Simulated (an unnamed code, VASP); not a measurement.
CaSe in VASP and in the unnamed code

POSCAR

```
CaSe
1.0
    0.0000000000      3.2795613712      3.1811745300
    3.2795613712      0.0000000000      3.1811745300
    3.2795613712      3.2795613712      0.0000000000
Ca Se
1 1
Direct
    0.0000000000      0.0000000000      0.0000000000
    0.2500000000      0.2500000000      0.2500000000
```

The input INCAR.step1:

```
SYSTEM = CaSe
ALGO     = Normal         ! electronic algorithm
EDIFF    = 1E-4           ! SCF threshold, eV
ENCUT    = 520            ! plane-wave cutoff, eV
GGA      = PE             ! functional
ISMEAR   = 0              ! smearing method
LASPH    = .TRUE.         ! aspherical terms in the spheres
LCHARG   = .FALSE.        ! write CHGCAR
LREAL    = .FALSE.        ! projectors in reciprocal space
LWAVE    = .TRUE.         ! write WAVECAR
NBANDS   = 15             ! bands
NELM     = 60             ! most SCF steps
PREC     = Accurate       ! precision mode
SIGMA    = 0.01           ! smearing width, eV
```

Contents of INCAR.step2:

```
SYSTEM = CaSe
ALGO     = Normal         ! electronic algorithm
EDIFF    = 1E-7           ! SCF threshold, eV
ENCUT    = 520            ! plane-wave cutoff, eV
ISIF     = 2              ! what is computed and relaxed
ISMEAR   = 0              ! smearing method
ISTART   = 1            
LASPH    = .TRUE.         ! aspherical terms in the spheres
LCHARG   = .FALSE.        ! write CHGCAR
LMIXTAU  = .TRUE.       
LREAL    = .FALSE.        ! projectors in reciprocal space
LWAVE    = .FALSE.        ! write WAVECAR
METAGGA  = R2SCAN         ! meta-GGA
NBANDS   = 15             ! bands
NELM     = 60             ! most SCF steps
PREC     = Accurate       ! precision mode
SIGMA    = 0.01           ! smearing width, eV
```

KPOINTS

```
k-points
0
G
  6 6 6
  0 0 0
```

Input for the unnamed code:

```yaml
crystal:
  lattice:
    - [0.0, 3.2795613712, 3.18117453]
    - [3.2795613712, 0.0, 3.18117453]
    - [3.2795613712, 3.2795613712, 0.0]
  atoms:
    - { symbol: Ca, position: [0.0, 0.0, 0.0] }
    - { symbol: Se, position: [0.25, 0.25, 0.25] }
kpoints:
  mp_grid: { grid: [6, 6, 6] }
  band_path:
    path:
      - [0.0, 0.0, 0.0]
      - [-0.5, -0.5, 0.0]
      - [-0.375, -0.375, 0.25]
      - [-0.375, 0.0, 0.375]
      - [0.0, 0.0, 0.5]
      - [-0.5, -0.25, 0.25]
      - [-0.010417, 0.28125, -0.291667]
    npoints: 1
hamiltonian:
  xc: r2scan
scf:
  occupations: { method: fixed }
  n_extra_bands: 4
output:
  forces: true
  stress: true
  eigenvalues: true
  write_density: true
  write_potential: true
  elf: true
  volumetric_format: npy
```

Change from the starting cell: uniaxial_z strain -3.0%.

Alike in both runs: task single point; functional r2SCAN; k mesh 6 × 6 × 6; no spin polarisation.

|  | VASP | unnamed code |
| --- | --- | --- |
| version | VASP 6.6.1 | unnamed code |
| potentials or method | VASP PAW PBE potentials, release 64 (Ca_sv, Se) | plane waves, PAW |
| plane-wave cutoff (eV) | 520 | 500 |
| occupations | gaussian, width 0.01 eV | fixed |
| valence electrons in the cell | 16 | 26 |

```csv
,VASP,unnamed code,unnamed code less VASP
gap on the k mesh at the Fermi level (eV),3.76,3.77,+0.013
pressure (GPa),1.3,1.1,-0.20
```

VASP's potentials were made for PBE, not for r2SCAN. VASP's potentials hold 16 valence electrons a cell and the unnamed code's 26, so a difference there can come from the potentials and not from the codes.

Cost of the runs:

|  | VASP | unnamed code |
| --- | --- | --- |
| wall time | not given | 3.6 s |
| run on | 1 core | 4 threads |
| processor | Intel Xeon Platinum 8259CL (Skylake/Cascade Lake) | Arm Neoverse V1 |
| launch command | `mpirun -np 1 vasp_std > vasp.out` | `dft run input.yaml --threads 4 --pin off --max-ram 4608MiB --backend cpu --events-out ev --progress --plain --runs-dir out` |

Each run was timed once on a host shared with other jobs, which can slow it. A run may also have computed things that aren't shown. The unnamed code was a development build.
